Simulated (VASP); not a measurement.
# Ni (Fm-3m) in VASP: notebook

Ni is run at these levels: LDA; tasks: single point.

Everything below comes from runs of VASP 6.6.1. Logs are shortened: lines on timing, memory, paths and dates and some standing lists are left out, and cuts for length are marked.

### Step 1. The cell of the first run

The structure is cubic, space group Fm-3m (No. 225). Conventional cell: a = 3.421 Å, b = 3.421 Å, c = 3.421 Å, α = 90.00°, β = 90.00°, γ = 90.00°. Ni (site symmetry m-3m) has 12 Ni at 2.42 Å within 3.2 Å.

### Step 2. Single point, LDA

INCAR

```
SYSTEM = Ni
  ALGO = Normal
  EDIFF = 1E-6
  ENCUT = 600
  GGA = CA
  GGA_COMPAT = .FALSE.
  ISIF = 2
  ISMEAR = -1
  LASPH = .TRUE.
  LCHARG = .TRUE.
  LELF = .TRUE.
  LREAL = .FALSE.
  LVHAR = .TRUE.
  LWAVE = .FALSE.
  NBANDS = 11
  NELM = 120
  PREC = Accurate
  SIGMA = 0.1
```

KPOINTS

```
k-points
0
G
  17 17 17
  0 0 0
```

POSCAR

```
Ni
1.0
    0.0000000000      1.7104399105      1.7104399105
    1.7104399105      0.0000000000      1.7104399105
    1.7104399105      1.7104399105      0.0000000000
Ni
1
Direct
    0.0000000000      0.0000000000      0.0000000000
```

Potentials or basis: VASP PAW LDA potentials, release 64 (Ni).

Command:

```console
$ cat potpaw_LDA.64/Ni/POTCAR > POTCAR
$ mpirun -np 1 vasp_std > vasp.out
```

OUTCAR:

```text
SYSTEM = Ni
   EDIFF = 1E-6
   ENCUT = 600
   GGA = CA
   ISIF = 2
   ISMEAR = -1
   LASPH = .TRUE.
   LREAL = .FALSE.
   NELM = 120
   PREC = Accurate

 ion  position               nearest neighbor table
   1  0.000  0.000  0.000-

  LATTYP: Found a face centered cubic cell.
 ALAT       =     3.4208798210

  Lattice vectors:

 A1 = (   0.0000000000,   1.7104399105,   1.7104399105)
 A2 = (   1.7104399105,   0.0000000000,   1.7104399105)
 A3 = (   1.7104399105,   1.7104399105,   0.0000000000)

Analysis of symmetry for initial positions (statically):
=====================================================================
 Subroutine PRICEL returns:
 Original cell was already a primitive cell.

 Routine SETGRP: Setting up the symmetry group for a
 face centered cubic supercell.

 Subroutine GETGRP returns: Found 48 space group operations
 (whereof 48 operations were pure point group operations)
 out of a pool of 48 trial point group operations.

The static configuration has the point symmetry O_h .

Analysis of symmetry for dynamics (positions and initial velocities):
=====================================================================
 Subroutine PRICEL returns:
 Original cell was already a primitive cell.

 Routine SETGRP: Setting up the symmetry group for a
 face centered cubic supercell.

 Subroutine GETGRP returns: Found 48 space group operations
 (whereof 48 operations were pure point group operations)
 out of a pool of 48 trial point group operations.

The dynamic configuration has the point symmetry O_h .

 Subroutine INISYM returns: Found 48 space group operations
 (whereof 48 operations are pure point group operations),
 and found     1 'primitive' translations

----------------------------------------------------------------------------------------

                                     Primitive cell

  volume of cell :      10.0081

  direct lattice vectors                    reciprocal lattice vectors
     0.000000000  1.710439911  1.710439911    -0.292322459  0.292322459  0.292322459
     1.710439911  0.000000000  1.710439911     0.292322459 -0.292322459  0.292322459
     1.710439911  1.710439911  0.000000000     0.292322459  0.292322459 -0.292322459

  length of vectors
     2.418927319  2.418927319  2.418927319     0.506317351  0.506317351  0.506317351

  position of ions in fractional coordinates (direct lattice)
     0.000000000  0.000000000  0.000000000

  ion indices of the primitive-cell ions
   primitive index   ion index
                 1           1

----------------------------------------------------------------------------------------

 KPOINTS: k-points

Automatic generation of k-mesh.
 Grid dimensions read from file:
 generate k-points for:   17   17   17

 Generating k-lattice:

  Cartesian coordinates                     Fractional coordinates (reciprocal lattice)
    -0.017195439  0.017195439  0.017195439     0.058823529  0.000000000  0.000000000
     0.017195439 -0.017195439  0.017195439     0.000000000  0.058823529  0.000000000
     0.017195439  0.017195439 -0.017195439     0.000000000  0.000000000  0.058823529

  Length of vectors
     0.029783374  0.029783374  0.029783374

  Shift w.r.t. Gamma in fractional coordinates (k-lattice)
     0.000000000  0.000000000  0.000000000

 Subroutine IBZKPT returns following result:
 ===========================================

 Found    165 irreducible k-points:

 Following reciprocal coordinates:
            Coordinates               Weight
  0.000000  0.000000  0.000000      1.000000
  0.058824  0.000000  0.000000      8.000000
  0.117647  0.000000  0.000000      8.000000
  0.176471  0.000000  0.000000      8.000000
  0.235294  0.000000  0.000000      8.000000
  0.294118  0.000000  0.000000      8.000000
[... 16 lines left out ...]
 -0.176471  0.058824  0.000000     24.000000
 -0.117647  0.058824  0.000000     24.000000
 [... further k-points ...]
   k-points           NKPTS =    165   k-points in BZ     NKDIM =    165   number of bands    NBANDS=     11
   number of dos      NEDOS =    301   number of ions     NIONS =      1
   total plane-waves  NPLWV =   8000
   dimension x,y,z NGX =    20 NGY =   20 NGZ =   20
   dimension x,y,z NGXF=    40 NGYF=   40 NGZF=   40
   ions per type =               1
   NGX,Y,Z   is equivalent  to a cutoff of  13.75, 13.75, 13.75 a.u.
   NGXF,Y,Z  is equivalent  to a cutoff of  27.49, 27.49, 27.49 a.u.
 SYSTEM =  Ni
   PREC   = accura    normal or accurate (medium, high low for compatibility)
   ISTART =      0    job   : 0-new  1-cont  2-samecut
   ICHARG =      2    charge: 1-file 2-atom 10-const
   ISPIN  =      1    spin polarized calculation?
   LNONCOLLINEAR =      F non collinear calculations
   LSORBIT =      F    spin-orbit coupling
   LASPH  =      T    aspherical Exc in radial PAW
   ENCUT  =  600.0 eV  44.10 Ry    6.64 a.u.   4.83  4.83  4.83*2*pi/ulx,y,z
   NELM   =    120;   NELMIN=  2; NELMDL= -5     # of ELM steps
   EDIFF  = 0.1E-05   stopping-criterion for ELM
   LREAL  =      F    real-space projection
   EDIFFG = 0.1E-04   stopping-criterion for IOM
   NSW    =      0    number of steps for IOM
   IBRION =     -1    ionic relax: 0-MD 1-quasi-New 2-CG
   NFREE  =      0    steps in history (QN), initial steepest desc. (CG)
   ISIF   =      2    stress and relaxation
   ISYM   =      2    0-nonsym 1-usesym 2-fastsym
   POTIM  = 0.5000    time-step for ionic-motion
   TEBEG  =    0.0;   TEEND  =   0.0 temperature during run
   PSTRESS=    0.0 pullay stress
   NELECT =      10.0000    total number of electrons
   NUPDOWN=      -1.0000    fix difference up-down
   EMIN   =  10.00;   EMAX   =-10.00  energy-range for DOS
   EFERMI =   0.00;   METHOD = LEGACY
   ISMEAR =    -1;   SIGMA  =   0.10  broadening in eV -4-tet -1-fermi 0-gaus
   EFERMI_NEDOS =   21; number of points for ismear=-14 and -15
   IALGO  =     38    algorithm
   IMIX   =      4    mixing-type and parameters
     AMIX     =   0.40;   BMIX     =  1.00
     AMIX_MAG =   1.60;   BMIX_MAG =  1.00
  volume/ion in A,a.u.               =      10.01        67.54
  Fermi-wavevector in a.u.,A,eV,Ry     =   1.636655  3.092829 36.445082  2.678638
  Thomas-Fermi vector in A             =   2.727925
   LORBIT       =      0    0 simple, 1 ext, 2 COOP (PROOUT), +10 PAW based schemes
   GGA     = CA    functional components
   LHFCALC =     F    Hartree Fock is set to
   AEXX    =    0.0000 exact exchange contribution
   IVDW    =     0    specifies the selected vdW correction
   LEPSILON=     F    determine dielectric tensor
   LRPA    =     F    only Hartree local field effects (RPA)
 non-spin polarized calculation
  energy-cutoff  :      600.00
  volume of cell :       10.01
 maximum number of plane-waves:       343
   NGX =  9   NGY =  9   NGZ =  9

 number of electron      10.0000000 magnetization

 number of electron       9.9999994 magnetization

 Free energy of the ion-electron system (eV)
  ---------------------------------------------------
  ext. energy  EPLUGINS =         0.00000000
  ---------------------------------------------------
  free energy    TOTEN  =        -6.59161093 eV

  energy without entropy =       -6.50963815  energy(sigma->0) =       -6.55062454

 E-fermi :  10.1486     XC(G=0): -14.1145

 val. band max:       10.1374106782   @ k =   0.4706   0.1176   0.0000
 cond. band min:      10.1593092295   @ k =   0.4706   0.1765   0.0000
 fundamental gap:      0.0218985513
 Fermi energy:        10.1486249030

 k-point     1 :       0.0000    0.0000    0.0000
  band No.  band energies     occupation
      1       0.7146      2.00000
      2       8.0121      2.00000
      3       8.0121      2.00000
      4       8.0121      2.00000
      5       9.2889      1.99963
      6       9.2889      1.99963
      7      34.7416      0.00000
      8      39.1950      0.00000
      9      39.1950      0.00000
     10      39.1950      0.00000
     11      42.5343      0.00000

 k-point     2 :       0.0588    0.0000    0.0000
  band No.  band energies     occupation
      1       0.8589      2.00000
      2       7.9694      2.00000
      3       8.0472      2.00000
      4       8.0472      2.00000
      5       9.2733      1.99968
      6       9.2733      1.99968
      7      34.3902      0.00000
      8      37.4627      0.00000
      9      38.9126      0.00000
     10      38.9126      0.00000
     11      42.9635      0.00000

 k-point     3 :       0.1176    0.0000    0.0000
  band No.  band energies     occupation
      1       1.2843      2.00000
      2       7.8547      2.00000
      3       8.1370      2.00000
      4       8.1370      2.00000
      5       9.2420      1.99977
      6       9.2420      1.99977
      7      32.5093      0.00000
      8      36.0757      0.00000
      9      38.3433      0.00000
     10      38.3433      0.00000
     11      43.4897      0.00000

 k-point     4 :       0.1765    0.0000    0.0000
  band No.  band energies     occupation
      1       1.9648      2.00000
      2       7.7084      2.00000
      3       8.2300      2.00000
      4       8.2300      2.00000
      5       9.2448      1.99976
      6       9.2448      1.99976
      7      29.5303      0.00000
      8      35.5985      0.00000
      9      37.7739      0.00000
     10      37.7739      0.00000
     11      43.4587      0.00000
[... 239 lines left out ...]
 k-point    22 :      -0.2353    0.0588    0.0000
  band No.  band energies     occupation
      1       3.2730      2.00000
      2       7.5303      2.00000
      3       8.2293      2.00000
      4       8.3018      2.00000
      5       9.2250      1.99981
      6       9.6292      1.98896
      7      25.5413      0.00000
      8      33.1557      0.00000
      9      36.7911      0.00000
     10      39.3599      0.00000
     11      41.2469      0.00000

 k-point    23 :      -0.1765    0.0588    0.0000
  band No.  band energies     occupation
      1       2.3580      2.00000
      2       7.6098      2.00000
      3       8.2604      2.00000
      4       8.3013      2.00000
      5       9.0999      1.99994
      6       9.4341      1.99842
      7      28.5898      0.00000
      8      33.6379      0.00000
      9      37.4435      0.00000
     10      39.6625      0.00000
     11      41.7418      0.00000

 k-point    24 :      -0.1176    0.0588    0.0000
  band No.  band energies     occupation
      1       1.6080      2.00000
      2       7.7562      2.00000
      3       8.2042      2.00000
      4       8.2092      2.00000
      5       9.1193      1.99993
      6       9.3374      1.99940
      7      31.6275      0.00000
      8      34.3120      0.00000
      9      37.7359      0.00000
     10      39.8978      0.00000
     11      42.0283      0.00000

 [... further k-points ...]
[... 5 lines left out ...]
  --------------------------------------------------------------------------------------
  -------------------------------------------------------------------------------------
  Total       -0.0098279     -0.0098279     -0.0098279      0.0000000      0.0000000     -0.0000000
  in kB       -1.5733260     -1.5733260     -1.5733260      0.0000000      0.0000000     -0.0000000
  external PRESSURE =      -1.5733260 kB  Pullay stress =       0.0000000 kB

 VOLUME and BASIS-vectors are now :
 -----------------------------------------------------------------------------
  energy-cutoff  :      600.00
  volume of cell :       10.01
      direct lattice vectors                 reciprocal lattice vectors
     0.000000000  1.710439911  1.710439911    -0.292322459  0.292322459  0.292322459
     1.710439911  0.000000000  1.710439911     0.292322459 -0.292322459  0.292322459
     1.710439911  1.710439911  0.000000000     0.292322459  0.292322459 -0.292322459

 POSITION                                       TOTAL-FORCE (eV/Angst)
 -----------------------------------------------------------------------------------
      0.00000      0.00000      0.00000        -0.000000     -0.000000     -0.000000
 -----------------------------------------------------------------------------------
    total drift:                                0.000000      0.000000      0.000000

  FREE ENERGIE OF THE ION-ELECTRON SYSTEM (eV)
  ---------------------------------------------------
  free  energy   TOTEN  =        -6.5916109289 eV

  energy  without entropy=       -6.5096381530  energy(sigma->0) =       -6.55062454
```

Wall time 18 s (1 thread of Intel Xeon 6975P-C, shared host); peak memory 0.13 GiB.

What came out:

```yaml
Free_energy: -6.5916 eV
Pressure: -0.2 GPa
Band_gap_on_the_k_mesh: zero (band 5 reaches 10.30 eV, above the bottom of band 6 at 9.24 eV)
```

Caveat: the run has no spin polarisation.

### Step 3. Single point, LDA

INCAR

```
SYSTEM = Ni
PREC = Accurate
ENCUT = 600
EDIFF = 1E-6
ISMEAR = -1
SIGMA = 0.1
LREAL = .FALSE.
LASPH = .TRUE.
NELM = 120
ALGO = Normal
ISIF = 2
LWAVE = .FALSE.
LCHARG = .FALSE.
GGA = CA
NBANDS = 11
GGA_COMPAT = .FALSE.
```

KPOINTS

```
regular mesh
0
G
  23 23 23
  0 0 0
```

POSCAR is that of step 2.

Potentials or basis: VASP PAW LDA potentials, release 64 (Ni).

Command:

```console
$ cat potpaw_LDA.64/Ni/POTCAR > POTCAR
$ mpirun -np 1 vasp_std > vasp.out
```

It took 29 s on 1 thread of Intel Xeon 6975P-C, shared host; peak memory 0.16 GiB.

The run converged. Its results:

| Item | Value |
| --- | --- |
| Free energy | -6.5907 eV |
| Pressure | -0.1 GPa |
| Band gap on the k mesh | zero (band 5 reaches 10.31 eV, above the bottom of band 6 at 9.24 eV) |

Levels at points of the mesh, in eV from the Fermi level:
```
           k point  band 3  band 4  band 5  band 6  band 7  band 8
(0.00, 0.00, 0.00)   -2.14   -2.14   -0.86   -0.86   24.59   29.04
```

Caveat: the run has no spin polarisation.

### Step 4. Single point, LDA

Edit INCAR of step 3 so:

```diff
@@ -13,3 +13,2 @@
 LCHARG = .FALSE.
-GGA = CA
 NBANDS = 11
```

KPOINTS

```
regular mesh
0
G
  3 3 3
  0 0 0
```

POSCAR is that of step 3.

Command:

```console
$ cat potpaw_LDA.64/Ni/POTCAR > POTCAR
$ mpirun -np 1 vasp_std > vasp.out
```

It took 3.1 s on 1 thread of Intel Xeon 8259CL, shared host; peak memory 0.11 GiB.

It converged, with:

```yaml
Free_energy: -6.2372 eV
Pressure: 10.9 GPa
Band_gap_on_the_k_mesh: zero (band 5 reaches 9.42 eV, above the bottom of band 6 at 8.90 eV)
```

Levels at points of the mesh, in eV from the Fermi level:
| k point | band 1 | band 2 | band 3 | band 4 | band 5 | band 6 | band 7 | band 8 | band 9 | band 10 |
| --- | --- | --- | --- | --- | --- | --- | --- | --- | --- | --- |
| (0.00, 0.00, 0.00) | -8.71 | -1.75 | -1.75 | -1.75 | -0.54 | -0.54 | 25.35 | 29.76 | 29.76 | 29.76 |

Caveat: the k points lie up to 1.06 Å⁻¹ apart; the run has no spin polarisation. Spin polarisation is off, so any magnetic state and its effect on volume and gap are missing.

### Step 5. Summary

| k mesh | gap on the mesh (eV) | pressure (GPa) |
| --- | --- | --- |
| 17 × 17 × 17 | none | -0.2 |
| 23 × 23 × 23 | none | -0.1 |
| 3 × 3 × 3 | none | 10.9 |

Alike in all rows: task single point; level LDA; potentials or basis VASP PAW LDA potentials, release 64 (Ni); no spin polarisation; cell as given; cutoff (eV) 600; smearing fermi-dirac 0.1 eV.

Caveats: some runs use coarse meshes; the run has no spin polarisation.

Absolute energies hang on the potentials; compare differences alone.
